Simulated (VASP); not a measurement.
Set up this calculation in VASP 6.6.1, as the native input.

| Property | Result |
| --- | --- |
| Task | single point |
| Functional | PBE |
| Potentials or basis | VASP PAW PBE potentials, release 64 (Cu, I) |
| Cutoff | 520 eV |
| k mesh | 8 × 8 × 8 |
| Occupations | fermi-dirac, width 0.02 eV |
| Spin | no spin polarisation |
| Dipole correction | no |
| Further INCAR settings | ALGO = Normal; EDIFF = 1e-06; NBANDS = 16 |

The structure of CuI lies in POSCAR:

```
CuI
1.0
    0.0000000000      3.1325102410      2.8467618800
    3.1325102410      0.0000000000      2.8467618800
    3.1325102410      3.1325102410      0.0000000000
Cu I
1 1
Direct
    0.0000000000      0.0000000000      0.0000000000
    0.2500000000      0.2500000000      0.2500000000
```

This cell differs from its parent crystal: epitaxial xy strain +4.0%.

One way to write it, as run:

INCAR

```
SYSTEM = CuI
  ALGO = Normal
  EDIFF = 1E-6
  ENCUT = 520
  GGA = PE
  ISIF = 2
  ISMEAR = -1
  LASPH = .TRUE.
  LCHARG = .FALSE.
  LREAL = .FALSE.
  LWAVE = .FALSE.
  NBANDS = 16
  NELM = 80
  PREC = Accurate
  SIGMA = 0.02
```

KPOINTS

```
k-points
0
G
  8 8 8
  0 0 0
```

Potentials or basis: VASP PAW PBE potentials, release 64 (Cu, I).

Launch:

```console
$ cat potpaw_PBE.64/Cu/POTCAR potpaw_PBE.64/I/POTCAR > POTCAR
$ mpirun -np 1 vasp_std > vasp.out
```

Results of the run:

* Pressure: 0.1 GPa
* Band gap on the k mesh: 1.06 eV

Caveat: the cell differs from its parent crystal (epitaxial xy strain +4.0%); spin-orbit coupling is left out, which moves the levels of the heavy elements.

Run time: 19 s on 1 thread of Intel(R) Xeon(R) 6975P-C (Granite Rapids) (shared host), peak memory 0.22 GiB.
